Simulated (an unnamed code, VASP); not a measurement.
# One calculation of Cs2NaAlF6, two programs

The input INCAR:

```
ALGO = Normal
EDIFF = 1E-8
ENCUT = 520
GGA = CA
GGA_COMPAT = F
ISIF = 2
ISMEAR = 0
KPAR = 4
LASPH = T
LCHARG = F
LEFG = T
LREAL = F
LWAVE = F
NBANDS = 86
NELM = 120
PREC = Accurate
SIGMA = 0.01
```

KPOINTS

```
k-points
0
Gamma
  6 6 6
```

Contents of POSCAR:

```
Cs2NaAlF6
1.0
    3.0007634151      1.7324915655      9.6938980069
   -3.0007634151      1.7324915655      9.6938980069
    0.0000000000     -3.4649831310      9.6938980069
Cs Na Al F
4 2 2 12
Direct
    0.7807577792      0.7807577792      0.7807577792
    0.2192422208      0.2192422208      0.2192422208
    0.6276880368      0.6276880368      0.6276880368
    0.3723119632      0.3723119632      0.3723119632
    0.0979607478      0.0979607478      0.0979607478
    0.9020392522      0.9020392522      0.9020392522
    0.5000000000      0.5000000000      0.5000000000
    0.0000000000      0.0000000000      0.0000000000
    0.1026725707      0.6838135479      0.1026725707
    0.1026725707      0.1026725707      0.6838135479
    0.6838135479      0.1026725707      0.1026725707
    0.8973274293      0.3161864521      0.8973274293
    0.3161864521      0.8973274293      0.8973274293
    0.8973274293      0.8973274293      0.3161864521
    0.3212671558      0.7511122797      0.3212671558
    0.3212671558      0.3212671558      0.7511122797
    0.7511122797      0.3212671558      0.3212671558
    0.6787328442      0.2488877203      0.6787328442
    0.2488877203      0.6787328442      0.6787328442
    0.6787328442      0.6787328442      0.2488877203
```

Input for the unnamed code:

```yaml
crystal:
  lattice:
    - [3.0007634151, 1.7324915655, 9.6938980069]
    - [-3.0007634151, 1.7324915655, 9.6938980069]
    - [0.0, -3.464983131, 9.6938980069]
  atoms:
    - { symbol: Cs, position: [0.7807577792, 0.7807577792, 0.7807577792] }
    - { symbol: Cs, position: [0.2192422208, 0.2192422208, 0.2192422208] }
    - { symbol: Cs, position: [0.6276880368, 0.6276880368, 0.6276880368] }
    - { symbol: Cs, position: [0.3723119632, 0.3723119632, 0.3723119632] }
    - { symbol: Na, position: [0.0979607478, 0.0979607478, 0.0979607478] }
    - { symbol: Na, position: [0.9020392522, 0.9020392522, 0.9020392522] }
    - { symbol: Al, position: [0.5, 0.5, 0.5] }
    - { symbol: Al, position: [0.0, 0.0, 0.0] }
    - { symbol: F, position: [0.1026725707, 0.6838135479, 0.1026725707] }
    - { symbol: F, position: [0.1026725707, 0.1026725707, 0.6838135479] }
    - { symbol: F, position: [0.6838135479, 0.1026725707, 0.1026725707] }
    - { symbol: F, position: [0.8973274293, 0.3161864521, 0.8973274293] }
    - { symbol: F, position: [0.3161864521, 0.8973274293, 0.8973274293] }
    - { symbol: F, position: [0.8973274293, 0.8973274293, 0.3161864521] }
    - { symbol: F, position: [0.3212671558, 0.7511122797, 0.3212671558] }
    - { symbol: F, position: [0.3212671558, 0.3212671558, 0.7511122797] }
    - { symbol: F, position: [0.7511122797, 0.3212671558, 0.3212671558] }
    - { symbol: F, position: [0.6787328442, 0.2488877203, 0.6787328442] }
    - { symbol: F, position: [0.2488877203, 0.6787328442, 0.6787328442] }
    - { symbol: F, position: [0.6787328442, 0.6787328442, 0.2488877203] }
basis:
  ecutwfc: 420
kpoints:
  mp_grid: { grid: [6, 6, 6] }
hamiltonian:
  xc: lda
scf:
  occupations: { method: fixed }
output:
  forces: true
  stress: true
  eigenvalues: true
  efg: {}
checkpoint:
  read: start.run
  write: ck
  compress: false
  write_wavefunctions: false
  write_every: 100000
```

Alike in both runs: task electric field gradients; functional LDA; k mesh 6 × 6 × 6; no spin polarisation.

```csv
,VASP,unnamed code
version,VASP 6.6.1,unnamed code
potentials or method,"VASP PAW LDA potentials, release 64 (Cs_sv, Na_pv, Al, F)","scalar-relativistic, plane waves, PAW"
plane-wave cutoff (eV),520,420
occupations,"gaussian, width 0.01 eV",fixed
valence electrons in the cell,140,144
```

|  | VASP | unnamed code | unnamed code less VASP |
| --- | --- | --- | --- |
| gap on the k mesh at the Fermi level (eV) | 7.26 | 7.27 | +0.011 |
| least direct gap on the mesh (eV) | 7.31 | 7.33 | +0.015 |
| pressure (GPa) | 0.2 | 0.0 | -0.22 |
| rms of the force components (eV/Å) | 0.030 | 0.000 | -0.0300 |
| size of Vzz on the site where it differs most (V/Å²) | 4.7 | 3.5 | -1.19 |

LDA's correlation is that of Perdew and Zunger in VASP and of Perdew and Wang (1992) in the unnamed code. Atom by atom the forces differ by 0.030 eV/Å (rms over components). VASP's potentials hold 140 valence electrons a cell and the unnamed code's 144, so a difference there can come from the potentials and not from the codes.

Neither program's run includes spin-orbit coupling.

Cost of the runs:

|  | unnamed code | VASP |
| --- | --- | --- |
| wall time | 8.8 s | not given |
| run on | 8 threads | 4 cores (one MPI rank each) |
| processor | Arm Neoverse V1 | Intel Xeon Platinum 8259CL (Skylake/Cascade Lake) |
| launch command | `dft run input.yaml --threads 8 --pin off --max-ram 22528MiB --backend cpu --events-out ev --progress --plain --runs-dir out` | `mpirun -np 4 vasp_std > vasp.out` |

Each run was timed once on a shared host, so it is rough. A run may also have computed things that aren't shown. The unnamed code was a development build.
